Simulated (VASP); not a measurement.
# Pt (Fm-3m) in VASP: notebook

Runs on Pt. Level: r2SCAN. Tasks: single point.

Program: VASP 6.6.1. These are calculated values, not measurements. Logs are shortened: lines on timing, memory, paths and dates and some standing lists are left out, and cuts for length are marked.

**1. The cell of the first run**

Symmetry: Fm-3m, No. 225, cubic system. The conventional cell has a = 3.777 Å, b = 3.777 Å, c = 3.777 Å, α = 90.00°, β = 90.00°, γ = 90.00°. Pt (site symmetry m-3m) has 12 Pt at 2.67 Å within 3.5 Å.

**2. Single point, r2SCAN (13.47 Å³/atom)**

Input file POSCAR:

```
Pt
1.0
    0.0000000000      1.8883719199      1.8883719199
    1.8883719199      0.0000000000      1.8883719199
    1.8883719199      1.8883719199      0.0000000000
Pt
1
Direct
    0.0000000000      0.0000000000      0.0000000000
```

Input file INCAR.step1:

```
SYSTEM = Pt
PREC     = Accurate       ! precision mode
ENCUT    = 550            ! plane-wave cutoff, eV
ISMEAR   = -1             ! smearing method
SIGMA    = 0.1            ! smearing width, eV
LREAL    = .False.        ! projectors in reciprocal space
LASPH    = .True.         ! aspherical terms in the spheres
NELM     = 120            ! most SCF steps
NBANDS   = 11             ! bands
GGA      = PE             ! functional
ALGO     = Normal         ! electronic algorithm
EDIFF    = 1E-5           ! SCF threshold, eV
LWAVE    = .True.         ! write WAVECAR
LCHARG   = .False.        ! write CHGCAR
GGA_COMPAT= .False.
```

Input file INCAR.step2:

```
SYSTEM = Pt
PREC     = Accurate       ! precision mode
ENCUT    = 550            ! plane-wave cutoff, eV
EDIFF    = 1E-6           ! SCF threshold, eV
ISMEAR   = -1             ! smearing method
SIGMA    = 0.1            ! smearing width, eV
LREAL    = .False.        ! projectors in reciprocal space
LASPH    = .True.         ! aspherical terms in the spheres
NELM     = 120            ! most SCF steps
ALGO     = Normal         ! electronic algorithm
ISIF     = 2              ! what is computed and relaxed
LWAVE    = .False.        ! write WAVECAR
LCHARG   = .False.        ! write CHGCAR
METAGGA  = R2SCAN         ! meta-GGA
LMIXTAU  = .True.       
NBANDS   = 11             ! bands
ISTART   = 1            
GGA_COMPAT= .False.
```

Input file KPOINTS:

```
regular mesh
0
Gamma
  22 22 22
  0 0 0
```

Potentials or basis: VASP PAW PBE potentials, release 64 (Pt).

Launch:

```bash
$ cat potpaw_PBE.64/Pt/POTCAR > POTCAR
$ cp INCAR.step1 INCAR
$ mpirun -np 1 vasp_std > vasp.out
$ cp INCAR.step2 INCAR
$ mpirun -np 1 vasp_std > vasp.out
```

OUTCAR:

```text
SYSTEM = Pt
   PREC = Accurate
   ENCUT = 550
   EDIFF = 1E-6
   ISMEAR = -1
   LREAL = .False.
   LASPH = .True.
   NELM = 120
   ISIF = 2
   METAGGA = R2SCAN
   ISTART = 1

 ion  position               nearest neighbor table
   1  0.000  0.000  0.000-

  LATTYP: Found a face centered cubic cell.
 ALAT       =     3.7767438398

  Lattice vectors:

 A1 = (   0.0000000000,   1.8883719199,   1.8883719199)
 A2 = (   1.8883719199,   0.0000000000,   1.8883719199)
 A3 = (   1.8883719199,   1.8883719199,   0.0000000000)

Analysis of symmetry for initial positions (statically):
=====================================================================
 Subroutine PRICEL returns:
 Original cell was already a primitive cell.

 Routine SETGRP: Setting up the symmetry group for a
 face centered cubic supercell.

 Subroutine GETGRP returns: Found 48 space group operations
 (whereof 48 operations were pure point group operations)
 out of a pool of 48 trial point group operations.

The static configuration has the point symmetry O_h .

Analysis of symmetry for dynamics (positions and initial velocities):
=====================================================================
 Subroutine PRICEL returns:
 Original cell was already a primitive cell.

 Routine SETGRP: Setting up the symmetry group for a
 face centered cubic supercell.

 Subroutine GETGRP returns: Found 48 space group operations
 (whereof 48 operations were pure point group operations)
 out of a pool of 48 trial point group operations.

The dynamic configuration has the point symmetry O_h .

 Subroutine INISYM returns: Found 48 space group operations
 (whereof 48 operations are pure point group operations),
 and found     1 'primitive' translations

----------------------------------------------------------------------------------------

                                     Primitive cell

  volume of cell :      13.4677

  direct lattice vectors                    reciprocal lattice vectors
     0.000000000  1.888371920  1.888371920    -0.264778349  0.264778349  0.264778349
     1.888371920  0.000000000  1.888371920     0.264778349 -0.264778349  0.264778349
     1.888371920  1.888371920  0.000000000     0.264778349  0.264778349 -0.264778349

  length of vectors
     2.670561180  2.670561180  2.670561180     0.458609554  0.458609554  0.458609554

  position of ions in fractional coordinates (direct lattice)
     0.000000000  0.000000000  0.000000000

  ion indices of the primitive-cell ions
   primitive index   ion index
                 1           1

----------------------------------------------------------------------------------------

 KPOINTS: regular mesh

Automatic generation of k-mesh.
 Grid dimensions read from file:
 generate k-points for:   22   22   22

 Generating k-lattice:

  Cartesian coordinates                     Fractional coordinates (reciprocal lattice)
    -0.012035380  0.012035380  0.012035380     0.045454545  0.000000000  0.000000000
     0.012035380 -0.012035380  0.012035380     0.000000000  0.045454545  0.000000000
     0.012035380  0.012035380 -0.012035380     0.000000000  0.000000000  0.045454545

  Length of vectors
     0.020845889  0.020845889  0.020845889

  Shift w.r.t. Gamma in fractional coordinates (k-lattice)
     0.000000000  0.000000000  0.000000000

 Subroutine IBZKPT returns following result:
 ===========================================

 Found    328 irreducible k-points:

 Following reciprocal coordinates:
            Coordinates               Weight
  0.000000  0.000000  0.000000      1.000000
  0.045455  0.000000  0.000000      8.000000
  0.090909  0.000000  0.000000      8.000000
  0.136364  0.000000  0.000000      8.000000
  0.181818  0.000000  0.000000      8.000000
  0.227273  0.000000  0.000000      8.000000
[... 16 lines left out ...]
  0.500000  0.045455  0.000000     24.000000
 -0.454545  0.045455  0.000000     24.000000
 [... further k-points ...]
   k-points           NKPTS =    328   k-points in BZ     NKDIM =    328   number of bands    NBANDS=     11
   number of dos      NEDOS =    301   number of ions     NIONS =      1
   total plane-waves  NPLWV =   8000
   dimension x,y,z NGX =    20 NGY =   20 NGZ =   20
   dimension x,y,z NGXF=    40 NGYF=   40 NGZF=   40
   ions per type =               1
   NGX,Y,Z   is equivalent  to a cutoff of  12.45, 12.45, 12.45 a.u.
   NGXF,Y,Z  is equivalent  to a cutoff of  24.90, 24.90, 24.90 a.u.
 SYSTEM =  Pt
   PREC   = accura    normal or accurate (medium, high low for compatibility)
   ISTART =      1    job   : 0-new  1-cont  2-samecut
   ICHARG =      0    charge: 1-file 2-atom 10-const
   ISPIN  =      1    spin polarized calculation?
   LNONCOLLINEAR =      F non collinear calculations
   LSORBIT =      F    spin-orbit coupling
   LASPH  =      T    aspherical Exc in radial PAW
   ENCUT  =  550.0 eV  40.42 Ry    6.36 a.u.   5.11  5.11  5.11*2*pi/ulx,y,z
   NELM   =    120;   NELMIN=  2; NELMDL=  0     # of ELM steps
   EDIFF  = 0.1E-05   stopping-criterion for ELM
   LREAL  =      F    real-space projection
   EDIFFG = 0.1E-04   stopping-criterion for IOM
   NSW    =      0    number of steps for IOM
   IBRION =     -1    ionic relax: 0-MD 1-quasi-New 2-CG
   NFREE  =      0    steps in history (QN), initial steepest desc. (CG)
   ISIF   =      2    stress and relaxation
   ISYM   =      2    0-nonsym 1-usesym 2-fastsym
   POTIM  = 0.5000    time-step for ionic-motion
   TEBEG  =    0.0;   TEEND  =   0.0 temperature during run
   PSTRESS=    0.0 pullay stress
   NELECT =      10.0000    total number of electrons
   NUPDOWN=      -1.0000    fix difference up-down
   EMIN   =  10.00;   EMAX   =-10.00  energy-range for DOS
   EFERMI =   0.00;   METHOD = LEGACY
   ISMEAR =    -1;   SIGMA  =   0.10  broadening in eV -4-tet -1-fermi 0-gaus
   EFERMI_NEDOS =   21; number of points for ismear=-14 and -15
   IALGO  =     38    algorithm
   IMIX   =      4    mixing-type and parameters
     AMIX     =   0.40;   BMIX     =  1.00
     AMIX_MAG =   1.60;   BMIX_MAG =  1.00
  volume/ion in A,a.u.               =      13.47        90.88
  Fermi-wavevector in a.u.,A,eV,Ry     =   1.482441  2.801407 29.900573  2.197630
  Thomas-Fermi vector in A             =   2.596226
   LORBIT       =      0    0 simple, 1 ext, 2 COOP (PROOUT), +10 PAW based schemes
   METAGGA = R2SCAN    functional components
   LHFCALC =     F    Hartree Fock is set to
   AEXX    =    0.0000 exact exchange contribution
   IVDW    =     0    specifies the selected vdW correction
   LEPSILON=     F    determine dielectric tensor
   LRPA    =     F    only Hartree local field effects (RPA)
 non-spin polarized calculation
  energy-cutoff  :      550.00
  volume of cell :       13.47
 maximum number of plane-waves:       411
   NGX = 11   NGY = 11   NGZ = 11

 number of electron      10.0000001 magnetization

 Free energy of the ion-electron system (eV)
  ---------------------------------------------------
  ext. energy  EPLUGINS =         0.00000000
  ---------------------------------------------------
  free energy    TOTEN  =       -51.27042248 eV

  energy without entropy =      -51.22689844  energy(sigma->0) =      -51.24866046

 E-fermi :  13.3468     XC(G=0): -15.4459

 val. band max:       13.3397712697   @ k =   0.5000   0.1818   0.0455
 cond. band min:      13.3484349462   @ k =  -0.4545   0.0909   0.0455
 fundamental gap:      0.0086636765
 Fermi energy:        13.3467695485

 k-point     1 :       0.0000    0.0000    0.0000
  band No.  band energies     occupation
      1       1.4535      2.00000
      2       8.6352      2.00000
      3       8.6352      2.00000
      4       8.6352      2.00000
      5      11.2586      2.00000
      6      11.2586      2.00000
      7      28.4013      0.00000
      8      34.2615      0.00000
      9      34.2615      0.00000
     10      34.2615      0.00000
     11      40.5692      0.00000

 k-point     2 :       0.0455    0.0000    0.0000
  band No.  band energies     occupation
      1       1.5513      2.00000
      2       8.5864      2.00000
      3       8.6766      2.00000
      4       8.6766      2.00000
      5      11.2330      2.00000
      6      11.2330      2.00000
      7      28.5654      0.00000
      8      33.7846      0.00000
      9      34.4203      0.00000
     10      34.4203      0.00000
     11      41.1387      0.00000

 k-point     3 :       0.0909    0.0000    0.0000
  band No.  band energies     occupation
      1       1.8379      2.00000
      2       8.4549      2.00000
      3       8.7902      2.00000
      4       8.7902      2.00000
      5      11.1705      2.00000
      6      11.1705      2.00000
      7      29.0310      0.00000
      8      32.6938      0.00000
      9      34.8883      0.00000
     10      34.8883      0.00000
     11      42.3365      0.00000

 k-point     4 :       0.1364    0.0000    0.0000
  band No.  band energies     occupation
      1       2.2909      2.00000
      2       8.2840      2.00000
      3       8.9413      2.00000
      4       8.9413      2.00000
      5      11.1152      2.00000
      6      11.1152      2.00000
      7      29.7075      0.00000
      8      31.4051      0.00000
      9      35.6401      0.00000
     10      35.6401      0.00000
     11      42.2679      0.00000
[... 239 lines left out ...]
 k-point    22 :       0.4545    0.0455    0.0000
  band No.  band energies     occupation
      1       4.5317      2.00000
      2       8.4759      2.00000
      3       8.6355      2.00000
      4      11.3486      2.00000
      5      13.3337      1.06540
      6      13.6313      0.10990
      7      21.3738      0.00000
      8      28.4416      0.00000
      9      34.1671      0.00000
     10      34.5826      0.00000
     11      44.0212      0.00000

 k-point    23 :       0.5000    0.0455    0.0000
  band No.  band energies     occupation
      1       4.5182      2.00000
      2       8.4365      2.00000
      3       8.5794      2.00000
      4      11.8591      2.00000
      5      13.4034      0.72414
      6      14.0620      0.00157
      7      20.5111      0.00000
      8      28.2516      0.00000
      9      33.9815      0.00000
     10      33.9960      0.00000
     11      44.8389      0.00000

 k-point    24 :      -0.4545    0.0455    0.0000
  band No.  band energies     occupation
      1       4.5220      2.00000
      2       8.4564      2.00000
      3       8.5784      2.00000
      4      11.7859      2.00000
      5      13.2686      1.37227
      6      14.0491      0.00178
      7      20.7017      0.00000
      8      28.2899      0.00000
      9      33.8371      0.00000
     10      34.3033      0.00000
     11      44.5220      0.00000

 [... further k-points ...]

------------------------ aborting loop because EDIFF is reached ----------------------------------------

  FORCE on cell =-STRESS in cart. coord.  units (eV):
  Direction    XX          YY          ZZ          XY          YZ          ZX
  --------------------------------------------------------------------------------------
  -------------------------------------------------------------------------------------
  Total        4.2537949      4.2537949      4.2537949      0.0000000      0.0000000      0.0000000
  in kB      506.0512898    506.0512898    506.0512898      0.0000000      0.0000000      0.0000000
  external PRESSURE =     506.0512898 kB  Pullay stress =       0.0000000 kB

 VOLUME and BASIS-vectors are now :
 -----------------------------------------------------------------------------
  energy-cutoff  :      550.00
  volume of cell :       13.47
      direct lattice vectors                 reciprocal lattice vectors
     0.000000000  1.888371920  1.888371920    -0.264778349  0.264778349  0.264778349
     1.888371920  0.000000000  1.888371920     0.264778349 -0.264778349  0.264778349
     1.888371920  1.888371920  0.000000000     0.264778349  0.264778349 -0.264778349

 POSITION                                       TOTAL-FORCE (eV/Angst)
 -----------------------------------------------------------------------------------
      0.00000      0.00000      0.00000         0.000000      0.000000      0.000000
 -----------------------------------------------------------------------------------
    total drift:                                0.000000     -0.000000     -0.000000

  FREE ENERGIE OF THE ION-ELECTRON SYSTEM (eV)
  ---------------------------------------------------
  free  energy   TOTEN  =       -51.2704224841 eV

  energy  without entropy=      -51.2268984441  energy(sigma->0) =      -51.24866046
```

Run time: 2 min. Hardware: 1 thread of Intel Xeon 8481C, shared host; peak memory 0.17 GiB.

Results:

```yaml
Free_energy: -51.2704 eV
Pressure: 50.6 GPa
Band_gap_on_the_k_mesh: zero (bands 5 and 6 overlap by 2.89 eV)
```

Levels at points of the mesh, in eV from the Fermi level:
| k point | band 2 | band 3 | band 4 | band 5 | band 6 | band 7 | band 8 | band 9 |
| --- | --- | --- | --- | --- | --- | --- | --- | --- |
| (0.00, 0.00, 0.00) | -4.71 | -4.71 | -4.71 | -2.09 | -2.09 | 15.05 | 20.91 | 20.91 |
| (0.50, 0.00, 0.00) | -4.84 | -4.84 | -0.80 | 0.05 | 0.05 | 7.14 | 14.73 | 20.74 |
| (0.50, 0.50, 0.00) | -8.21 | -0.04 | 0.65 | 0.65 | 1.74 | 10.72 | 12.40 | 12.40 |

Caveat: the cell stands under pressure; the PAW data sets were made with another functional, which shifts forces and pressure a little; spin-orbit coupling is left out, which moves the levels of the heavy elements.

**3. Single point, r2SCAN (15.92 Å³/atom)**

This run uses another cell than the first one, of 15.92 Å³/atom.

Input file POSCAR:

```
Pt
1.0
    0.0000000000      1.9965081600      1.9965081600
    1.9965081600      0.0000000000      1.9965081600
    1.9965081600      1.9965081600      0.0000000000
Pt
1
Direct
    0.0000000000      0.0000000000      0.0000000000
```

Input file INCAR.step1:

```
SYSTEM = Pt
PREC = Accurate ; ENCUT = 550
ISMEAR = -1 ; SIGMA = 0.1
LREAL = .FALSE. ; LASPH = .TRUE.
NELM = 120 ; NBANDS = 11
GGA = PE ; ALGO = Normal
EDIFF = 1E-5 ; LWAVE = .TRUE.
LCHARG = .FALSE. ; GGA_COMPAT = .FALSE.
```

Input file INCAR.step2:

```
SYSTEM = Pt
PREC = Accurate ; ENCUT = 550
EDIFF = 1E-6 ; ISMEAR = -1
SIGMA = 0.1 ; LREAL = .FALSE.
LASPH = .TRUE. ; NELM = 120
ALGO = Normal ; ISIF = 2
LWAVE = .FALSE. ; LCHARG = .FALSE.
METAGGA = R2SCAN ; LMIXTAU = .TRUE.
NBANDS = 11 ; ISTART = 1
GGA_COMPAT = .FALSE.
```

Input file KPOINTS:

```
Automatic mesh
0
G
  22 22 22
  0 0 0
```

Potentials or basis: VASP PAW PBE potentials, release 64 (Pt).

Launch:

```bash
$ cat potpaw_PBE.64/Pt/POTCAR > POTCAR
$ cp INCAR.step1 INCAR
$ mpirun -np 1 vasp_std > vasp.out
$ cp INCAR.step2 INCAR
$ mpirun -np 1 vasp_std > vasp.out
```

Wall time 98 s (1 thread of Intel Xeon 8481C, shared host); peak memory 0.2 GiB.

It converged, with:

* Free energy: -51.5136 eV
* Pressure: -8.9 GPa
* Band gap on the k mesh: zero (bands 5 and 6 overlap by 2.18 eV)

Levels at points of the mesh, in eV from the Fermi level:
| k point | band 1 | band 2 | band 3 | band 4 | band 5 | band 6 | band 7 | band 8 | band 9 | band 10 |
| --- | --- | --- | --- | --- | --- | --- | --- | --- | --- | --- |
| (0.00, 0.00, 0.00) | -9.88 | -3.59 | -3.59 | -3.59 | -1.61 | -1.61 | 15.61 | 20.47 | 20.47 | 20.47 |
| (0.50, 0.00, 0.00) | -7.01 | -3.68 | -3.68 | -0.08 | 0.01 | 0.01 | 5.74 | 15.24 | 19.55 | 19.55 |
| (0.50, 0.50, 0.00) | -6.70 | -6.30 | -0.07 | 0.47 | 0.47 | 2.05 | 8.75 | 11.83 | 11.83 | 20.60 |

Caveat: the cell stands under tension; the PAW data sets were made with another functional, which shifts forces and pressure a little; spin-orbit coupling is left out, which moves the levels of the heavy elements.
